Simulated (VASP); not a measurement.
A run of VASP 6.6.1:

The input INCAR:

```
SYSTEM = Ta2Bi2O
PREC = Accurate ; ENCUT = 600
EDIFF = 1E-6 ; ISMEAR = 0
SIGMA = 0.15 ; LREAL = .False.
LASPH = .True. ; NELM = 120
ALGO = Normal ; ISIF = 2
LWAVE = .False. ; LCHARG = .False.
GGA = PE ; NBANDS = 37
GGA_COMPAT = .False.
```

File KPOINTS:

```
regular mesh
0
Gamma
  3 3 2
  0 0 0
```

File POSCAR:

```
Ta2Bi2O
1.0
    3.4801177935     -0.0000000024      0.0000000000
   -1.7400588947      3.0138704186      0.0000000000
    0.0000000000      0.0000000000     10.2234425359
Ta Bi O
2 2 1
Direct
    0.3333333333      0.6666666667      0.5000000000
    0.0000000000      0.0000000000      0.0000000000
    0.0000000000      0.0000000000      0.7123701781
    0.0000000000      0.0000000000      0.2876298219
    0.6666666667      0.3333333333      0.0000000000
```

Potentials or basis: VASP PAW PBE potentials, release 64 (Ta_pv, Bi_d, O).

Command:

```console
$ cat potpaw_PBE.64/Ta_pv/POTCAR potpaw_PBE.64/Bi_d/POTCAR potpaw_PBE.64/O/POTCAR > POTCAR
$ mpirun -np 1 vasp_std > vasp.out
```

Hardware: 1 thread of Intel Xeon 8481C (shared host).

**Question.** How long does it take, and how much memory?

**Answer.** Wall time 44 s on 1 thread of Intel Xeon 8481C, on a shared host, peak memory 0.25 GiB. Counts: scf iterations 16, k points 6.
